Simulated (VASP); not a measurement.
# SrLi2Cr4Sn (I-42m) in VASP: single point with LDA+U

Aim: the single point of SrLi2Cr4Sn with LDA+U.

Program: VASP 6.6.1. These are calculated values, not measurements. Logs are shortened: lines on timing, memory, paths and dates and some standing lists are left out, and cuts for length are marked.

## Step 1: The cell of the first run

Symmetry: I-42m, No. 121, tetragonal system. The conventional cell has a = 6.092 Å, b = 6.092 Å, c = 7.243 Å, α = 90.00°, β = 90.00°, γ = 90.00°. Sn (site symmetry -42m) has 4 Cr at 2.17 Å within 2.9 Å. Sr (site symmetry -42m) has 8 Cr at 2.82 to 2.97 Å and 8 Li at 3.54 Å and 2 Sn at 3.62 Å within 3.7 Å. Within 3.0 Å of Li (site symmetry -4) lie 4 Cr at 2.26 Å. Cr (site symmetry m) has 1 Sn at 2.17 Å and 2 Li at 2.26 Å and 2 Sr at 2.82 to 2.97 Å within 3.0 Å.

## Step 2: Single point, LDA+U

The input, INCAR:

```
SYSTEM = SrLi2Cr4Sn
ALGO = Normal
EDIFF = 1E-6
ENCUT = 880
GGA_COMPAT = .False.
ISIF = 2
ISMEAR = -5
LASPH = .True.
LCHARG = .False.
LDAU = .True.
LDAUJ = 0 0 0 0
LDAUL = -1 -1 -1 2
LDAUPRINT = 1
LDAUTYPE = 2
LDAUU = 0 0 0 1.91
LMAXMIX = 4
LREAL = .False.
LWAVE = .False.
NBANDS = 53
NELM = 200
PREC = Accurate
SIGMA = 0.1
```

The input, KPOINTS:

```
k-points
0
Gamma
  4 4 4
  0 0 0
```

The input, POSCAR:

```
SrLi2Cr4Sn
1.0
   -3.0457540000      3.0457540000      3.6216070000
    3.0457540000     -3.0457540000      3.6216070000
    3.0457540000      3.0457540000     -3.6216070000
Sn Sr Li Cr
1 1 2 4
Direct
    0.0000000000      0.0000000000      0.0000000000
    0.5000000000      0.5000000000      0.0000000000
    0.2500000000      0.7500000000      0.5000000000
    0.7500000000      0.2500000000      0.5000000000
    0.0352600000      0.0352600000      0.4132000000
    0.9647400000      0.3779400000      0.0000000000
    0.6220600000      0.6220600000      0.5868000000
    0.3779400000      0.9647400000      0.0000000000
```

Potentials or basis: VASP PAW LDA potentials, release 64 (Sn_d, Sr_sv, Li_sv, Cr_sv).

Launch:

```sh
> cat potpaw_LDA.64/Sn_d/POTCAR potpaw_LDA.64/Sr_sv/POTCAR potpaw_LDA.64/Li_sv/POTCAR potpaw_LDA.64/Cr_sv/POTCAR > POTCAR
> mpirun -np 1 vasp_std > vasp.out
```

OUTCAR:

```text
SYSTEM = SrLi2Cr4Sn
   EDIFF = 1E-6
   ENCUT = 880
   ISIF = 2
   ISMEAR = -5
   LASPH = .True.
   LREAL = .False.
   NELM = 200
   PREC = Accurate

 ion  position               nearest neighbor table
   1  0.000  0.000  0.000-   5 2.17   6 2.17   7 2.17   8 2.17   2 3.62   2 3.62   2 4.31   2 4.31
                             2 4.31   2 4.31
   2  0.500  0.500  0.000-   7 2.82   6 2.82   8 2.82   5 2.82   5 2.97   7 2.97   8 2.97   6 2.97
                             4 3.54   3 3.54   3 3.54   4 3.54   3 3.54   3 3.54   4 3.54   4 3.54
   3  0.250  0.750  0.500-   5 2.26   7 2.26   8 2.26   6 2.26   2 3.54   2 3.54   2 3.54   2 3.54

   4  0.750  0.250  0.500-   5 2.26   6 2.26   7 2.26   8 2.26   2 3.54   2 3.54   2 3.54   2 3.54

   5  0.035  0.035  0.413-   1 2.17   3 2.26   4 2.26   2 2.82   2 2.97
   6  0.965  0.378  0.000-   1 2.17   3 2.26   4 2.26   2 2.82   2 2.97
   7  0.622  0.622  0.587-   1 2.17   3 2.26   4 2.26   2 2.82   2 2.97
   8  0.378  0.965  0.000-   1 2.17   4 2.26   3 2.26   2 2.82   2 2.97

  LATTYP: Found a body centered tetragonal cell.
 ALAT       =     6.0915080000
 C/A-ratio  =     1.1890674690

  Lattice vectors:

 A1 = (  -3.0457540000,   3.0457540000,   3.6216070000)
 A2 = (   3.0457540000,  -3.0457540000,   3.6216070000)
 A3 = (   3.0457540000,   3.0457540000,  -3.6216070000)

Analysis of symmetry for initial positions (statically):
=====================================================================
 Subroutine PRICEL returns:
 Original cell was already a primitive cell.

 Routine SETGRP: Setting up the symmetry group for a
 body centered tetragonal supercell.

 Subroutine GETGRP returns: Found  8 space group operations
 (whereof  8 operations were pure point group operations)
 out of a pool of 16 trial point group operations.

The static configuration has the point symmetry D_2d.

Analysis of symmetry for dynamics (positions and initial velocities):
=====================================================================
 Subroutine PRICEL returns:
 Original cell was already a primitive cell.

 Routine SETGRP: Setting up the symmetry group for a
 body centered tetragonal supercell.

 Subroutine GETGRP returns: Found  8 space group operations
 (whereof  8 operations were pure point group operations)
 out of a pool of 16 trial point group operations.

The dynamic configuration has the point symmetry D_2d.

 Subroutine INISYM returns: Found  8 space group operations
 (whereof  8 operations are pure point group operations),
 and found     1 'primitive' translations

----------------------------------------------------------------------------------------

                                     Primitive cell

  volume of cell :     134.3851

  direct lattice vectors                    reciprocal lattice vectors
    -3.045754000  3.045754000  3.621607000     0.000000000  0.164162963  0.138060259
     3.045754000 -3.045754000  3.621607000     0.164162963  0.000000000  0.138060259
     3.045754000  3.045754000 -3.621607000     0.164162963  0.164162963  0.000000000

  length of vectors
     5.627545835  5.627545835  5.627545835     0.214499682  0.214499682  0.232161488

  position of ions in fractional coordinates (direct lattice)
     0.000000000  0.000000000  0.000000000
     0.500000000  0.500000000  0.000000000
     0.250000000  0.750000000  0.500000000
     0.750000000  0.250000000  0.500000000
     0.035260000  0.035260000  0.413200000
     0.964740000  0.377940000  0.000000000
     0.622060000  0.622060000  0.586800000
     0.377940000  0.964740000  0.000000000

  ion indices of the primitive-cell ions
   primitive index   ion index
                 1           1
                 2           2
                 3           3
                 4           4
                 5           5
[... 52 lines left out ...]
   ions per type =               1   1   2   4
   NGX,Y,Z   is equivalent  to a cutoff of  15.95, 15.95, 15.95 a.u.
   NGXF,Y,Z  is equivalent  to a cutoff of  31.90, 31.90, 31.90 a.u.
 SYSTEM =  SrLi2Cr4Sn
   PREC   = accura    normal or accurate (medium, high low for compatibility)
   ISTART =      0    job   : 0-new  1-cont  2-samecut
   ICHARG =      2    charge: 1-file 2-atom 10-const
   ISPIN  =      1    spin polarized calculation?
   LNONCOLLINEAR =      F non collinear calculations
   LSORBIT =      F    spin-orbit coupling
   LASPH  =      T    aspherical Exc in radial PAW
   ENCUT  =  880.0 eV  64.68 Ry    8.04 a.u.  13.61 13.61 13.61*2*pi/ulx,y,z
   NELM   =    200;   NELMIN=  2; NELMDL= -5     # of ELM steps
   EDIFF  = 0.1E-05   stopping-criterion for ELM
   LREAL  =      F    real-space projection
   EDIFFG = 0.1E-04   stopping-criterion for IOM
   NSW    =      0    number of steps for IOM
   IBRION =     -1    ionic relax: 0-MD 1-quasi-New 2-CG
   NFREE  =      0    steps in history (QN), initial steepest desc. (CG)
   ISIF   =      2    stress and relaxation
   ISYM   =      2    0-nonsym 1-usesym 2-fastsym
   POTIM  = 0.5000    time-step for ionic-motion
   TEBEG  =    0.0;   TEEND  =   0.0 temperature during run
   PSTRESS=    0.0 pullay stress
   NELECT =      86.0000    total number of electrons
   NUPDOWN=      -1.0000    fix difference up-down
   EMIN   =  10.00;   EMAX   =-10.00  energy-range for DOS
   EFERMI =   0.00;   METHOD = LEGACY
   ISMEAR =    -5;   SIGMA  =   0.10  broadening in eV -4-tet -1-fermi 0-gaus
   EFERMI_NEDOS =   21; number of points for ismear=-14 and -15
   IALGO  =     38    algorithm
   IMIX   =      4    mixing-type and parameters
     AMIX     =   0.40;   BMIX     =  1.00
     AMIX_MAG =   1.60;   BMIX_MAG =  1.00
  volume/ion in A,a.u.               =      16.80       113.36
  Fermi-wavevector in a.u.,A,eV,Ry     =   1.410774  2.665976 27.079433  1.990282
  Thomas-Fermi vector in A             =   2.532693
   LORBIT       =      0    0 simple, 1 ext, 2 COOP (PROOUT), +10 PAW based schemes
 LDA+U is selected, type is set to LDAUTYPE =  2
   angular momentum for each species LDAUL =    -1   -1   -1    2
   U (eV)           for each species LDAUU =   0.0  0.0  0.0  1.9
   J (eV)           for each species LDAUJ =   0.0  0.0  0.0  0.0
   GGA     = CA    functional components
   LHFCALC =     F    Hartree Fock is set to
   AEXX    =    0.0000 exact exchange contribution
   IVDW    =     0    specifies the selected vdW correction
   LEPSILON=     F    determine dielectric tensor
   LRPA    =     F    only Hartree local field effects (RPA)
 non-spin polarized calculation
 Fermi weights with tetrahedron method with Bloechl corrections
  energy-cutoff  :      880.00
  volume of cell :      134.39
 maximum number of plane-waves:      7988
   NGX = 27   NGY = 27   NGZ = 27

atom =   5  type =  4  l = 2

 onsite density matrix

spin component  1
[... 116 lines left out ...]
  o =  0.2739  v =  0.4089  0.0872  0.9042 -0.0872 -0.0000  0.0000  0.0000  0.0000  0.0000  0.0000      0.0000  0.0000  0.0000  0.0000  0.0000  0.0000  0.0000  0.0000  0.0000  0.0000
  o =  0.2739  v =  0.0000  0.0000  0.0000  0.0000  0.0000  0.4089  0.0872  0.9042 -0.0872 -0.0000      0.0000  0.0000  0.0000  0.0000  0.0000  0.0000  0.0000  0.0000  0.0000  0.0000
  o =  0.3079  v =  0.0000 -0.7034  0.0000 -0.7034  0.1025  0.0000  0.0000  0.0000  0.0000  0.0000      0.0000  0.0000  0.0000  0.0000  0.0000  0.0000  0.0000  0.0000  0.0000  0.0000
  o =  0.3079  v =  0.0000  0.0000  0.0000  0.0000  0.0000  0.0000 -0.7034  0.0000 -0.7034  0.1025      0.0000  0.0000  0.0000  0.0000  0.0000  0.0000  0.0000  0.0000  0.0000  0.0000
  o =  0.3526  v =  0.0000  0.0725 -0.0000  0.0725  0.9947  0.0000  0.0000  0.0000  0.0000  0.0000      0.0000  0.0000  0.0000  0.0000  0.0000  0.0000  0.0000  0.0000  0.0000  0.0000
  o =  0.3526  v =  0.0000  0.0000  0.0000  0.0000  0.0000  0.0000  0.0725 -0.0000  0.0725  0.9947      0.0000  0.0000  0.0000  0.0000  0.0000  0.0000  0.0000  0.0000  0.0000  0.0000
  o =  0.4366  v =  0.0000  0.0000  0.0000  0.0000  0.0000  0.7763  0.3351 -0.4157 -0.3351 -0.0000      0.0000  0.0000  0.0000  0.0000  0.0000  0.0000  0.0000  0.0000  0.0000  0.0000
  o =  0.4366  v =  0.7763  0.3351 -0.4157 -0.3351 -0.0000  0.0000  0.0000  0.0000  0.0000  0.0000      0.0000  0.0000  0.0000  0.0000  0.0000  0.0000  0.0000  0.0000  0.0000  0.0000
  o =  0.5341  v = -0.4798  0.6165  0.0981 -0.6165 -0.0000  0.0000  0.0000  0.0000  0.0000  0.0000      0.0000  0.0000  0.0000  0.0000  0.0000  0.0000  0.0000  0.0000  0.0000  0.0000
  o =  0.5341  v =  0.0000  0.0000  0.0000  0.0000  0.0000 -0.4798  0.6165  0.0981 -0.6165 -0.0000      0.0000  0.0000  0.0000  0.0000  0.0000  0.0000  0.0000  0.0000  0.0000  0.0000

 number of electron      86.0000008 magnetization

 Free energy of the ion-electron system (eV)
  ---------------------------------------------------
  ext. energy  EPLUGINS =         0.00000000
  ---------------------------------------------------
  free energy    TOTEN  =       -24.91033917 eV

  energy without entropy =      -24.91033917  energy(sigma->0) =      -24.91033917

 E-fermi :   6.8251     XC(G=0): -11.0217

 val. band max:        6.8358577591   @ k =  -0.2500  -0.2500   0.2500
 cond. band min:       6.7149108726   @ k =   0.0000   0.0000   0.0000
 fundamental gap:     -0.1209468865
 Fermi energy:         6.8251185999

 k-point     1 :       0.0000    0.0000    0.0000
  band No.  band energies     occupation
      1     -63.6715      2.00000
      2     -63.6670      2.00000
      3     -63.6670      2.00000
      4     -63.6650      2.00000
      5     -37.2391      2.00000
      6     -37.1990      2.00000
[... 717 lines left out ...]
     52       8.2720      0.00000
     53       8.2720      0.00000

------------------------ aborting loop because EDIFF is reached ----------------------------------------

  FORCE on cell =-STRESS in cart. coord.  units (eV):
  Direction    XX          YY          ZZ          XY          YZ          ZX
  --------------------------------------------------------------------------------------
  -------------------------------------------------------------------------------------
  Total       17.0630912     17.0630912      7.7281530      0.0000000      0.0000000      0.0000000
  in kB      203.4310951    203.4310951     92.1372692      0.0000000      0.0000000      0.0000000
  external PRESSURE =     166.3331531 kB  Pullay stress =       0.0000000 kB

 VOLUME and BASIS-vectors are now :
 -----------------------------------------------------------------------------
  energy-cutoff  :      880.00
  volume of cell :      134.39
      direct lattice vectors                 reciprocal lattice vectors
    -3.045754000  3.045754000  3.621607000     0.000000000  0.164162963  0.138060259
     3.045754000 -3.045754000  3.621607000     0.164162963  0.000000000  0.138060259
     3.045754000  3.045754000 -3.621607000     0.164162963  0.164162963  0.000000000

 POSITION                                       TOTAL-FORCE (eV/Angst)
 -----------------------------------------------------------------------------------
      0.00000      0.00000      0.00000        -0.000000      0.000000      0.000000
      0.00000      0.00000      3.62161        -0.000000      0.000000      0.000000
      3.04575      0.00000      1.81080        -0.000000      0.000000      0.000000
      0.00000      3.04575      1.81080        -0.000000      0.000000      0.000000
      1.25851      1.25851     -1.24105         3.128151      3.128151     -3.730062
     -1.78725      1.78725      4.86266         3.128151     -3.128151      3.730062
      1.78725      1.78725      2.38055        -3.128151     -3.128151     -3.730062
      1.78725     -1.78725      4.86266        -3.128151      3.128151      3.730062
 -----------------------------------------------------------------------------------
    total drift:                               -0.000002     -0.000002     -0.000002

  FREE ENERGIE OF THE ION-ELECTRON SYSTEM (eV)
  ---------------------------------------------------
  free  energy   TOTEN  =       -24.9103391718 eV

  energy  without entropy=      -24.9103391718  energy(sigma->0) =      -24.91033917
```

It took 4 min on 1 thread of AMD EPYC 9R45 (Zen 5), shared host; peak memory 0.41 GiB.

What came out:

| Property | Result |
| --- | --- |
| Free energy | -24.9103 eV |
| Pressure | 16.6 GPa |
| Largest force | 5.787 eV/Å |
| Band gap on the k mesh | zero (bands 43 and 44 overlap by 0.21 eV) |

Forces in eV/Å, atoms in the order of the input:
```
Sn   0.000  0.000  0.000
Sr   0.000  0.000  0.000
Li   0.000  0.000  0.000
Li   0.000  0.000  0.000
Cr   3.128  3.128 -3.730
Cr   3.128 -3.128  3.730
Cr  -3.128 -3.128 -3.730
Cr  -3.128  3.128  3.730
```

Stress tensor (GPa, compression positive):
```
20.34  0.00  0.00
 0.00 20.34  0.00
 0.00  0.00  9.21
```

Levels at points of the mesh, in eV from the Fermi level:
```csv
k point,band 39,band 40,band 41,band 42,band 43,band 44,band 45,band 46,band 47,band 48
"(0.00, 0.00, 0.00)",-0.41,-0.33,-0.33,-0.23,-0.15,-0.15,-0.11,0.40,0.40,0.74
"(0.50, 0.00, 0.00)",-0.48,-0.45,-0.37,-0.13,-0.05,0.05,0.20,0.31,0.41,0.46
"(0.50, 0.50, 0.00)",-0.54,-0.52,-0.49,-0.18,0.02,0.04,0.19,0.37,0.55,0.64
"(0.50, 0.50, 0.50)",-0.65,-0.43,-0.34,-0.34,-0.18,-0.02,0.10,0.37,0.37,0.44
```

Eigenvalues of the final occupation matrices:
```tsv
site	spin	trace	eigenvalues
site 5 d	1	1.91	0.27 0.31 0.35 0.44 0.53
site 5 d	2	1.91	0.27 0.31 0.35 0.44 0.53
site 6 d	1	1.91	0.27 0.31 0.35 0.44 0.53
site 6 d	2	1.91	0.27 0.31 0.35 0.44 0.53
site 7 d	1	1.91	0.27 0.31 0.35 0.44 0.53
site 7 d	2	1.91	0.27 0.31 0.35 0.44 0.53
site 8 d	1	1.91	0.27 0.31 0.35 0.44 0.53
site 8 d	2	1.91	0.27 0.31 0.35 0.44 0.53
```

Caveat: the stress differs along the axes, from 9 to 20 GPa; spin-orbit coupling is left out, which moves the levels of the heavy elements; the run has no spin polarisation; U without spin polarisation on a metal has little footing; the U is typed as a test and isn't derived for this compound; forces of over 1 eV/Å act on the atoms, so gaps and moduli don't describe the material at rest; tetrahedron occupations give inexact forces and stress in metals. Spin polarisation is off, so any magnetic state and its effect on volume and gap are missing.
